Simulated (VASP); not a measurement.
Runs of VASP 6.6.1 on TaN. The structure is that of space group P-6m2 (No. 187), or close to it. The cells are those of the table. 

| task | cell | cutoff (eV) | gap on the mesh (eV) | pressure (GPa) |
| --- | --- | --- | --- | --- |
| electric field gradients | a = 2.997, b = 2.997, c = 2.883 Å, angles 90.0, 90.0, 120.0°, 2 atoms | 520 | none | (a) |
| electric field gradients | a = 2.879, b = 2.879, c = 2.883 Å, angles 90.0, 90.0, 120.0°, 2 atoms | 520 | none | 10.7 |
| electric field gradients | a = 2.938, b = 2.938, c = 2.797 Å, angles 90.0, 90.0, 120.0°, 2 atoms | 520 | none | 8.4 |
| single point | a = 2.938, b = 2.938, c = 2.969 Å, angles 90.0, 90.0, 120.0°, 2 atoms | 600 | none | -14.4 |
| electric field gradients | a = 2.938, b = 2.938, c = 2.969 Å, angles 90.0, 90.0, 120.0°, 2 atoms | 520 | none | (b) |
| electric field gradients | a = 3.026, b = 3.026, c = 2.883 Å, angles 90.0, 90.0, 120.0°, 2 atoms | 520 | none | -21.2 |
| single point | a = 2.938, b = 2.938, c = 2.912 Å, angles 90.0, 90.0, 120.0°, 2 atoms | 600 | none | -7.8 |
| single point | a = 2.938, b = 2.938, c = 2.854 Å, angles 90.0, 90.0, 120.0°, 2 atoms | 600 | none | (c) |

Alike in all rows: level PBEsol; potentials or basis VASP PAW PBE potentials, release 64 (Ta_pv, N); no spin polarisation; k mesh 12 × 12 × 10; smearing fermi-dirac 0.02 eV.

Fill in the values left out.

(a) -16.1; (b) -14.2; (c) -0.3.

Caveats: the PAW data sets were made with another functional, which shifts forces and pressure a little; spin-orbit coupling is left out, which moves the levels of the heavy elements; the stress differs along the axes, from -27 to -8 GPa (at least some runs); the stress differs along the axes, from -19 to -9 GPa (at least some runs); the stress differs along the axes, from 3 to 15 GPa (at least some runs); the stress differs along the axes, from 1 to 23 GPa (at least some runs); the stress differs along the axes, from -26 to -11 GPa (at least some runs).

A k mesh can miss the band edges, and the runs leave out spin-orbit coupling on Ta.

A gap of «none» marks levels without a gap at the run's occupations.

Run times: 8 timed runs behind this (inputs of 2 atoms) took 13 to 56 s of wall time each (median 42 s), on one MPI rank of various AMD EPYC and Intel Xeon processors. Launch command: `mpirun -np 1 vasp_std > vasp.out`. The hosts were shared with other jobs.
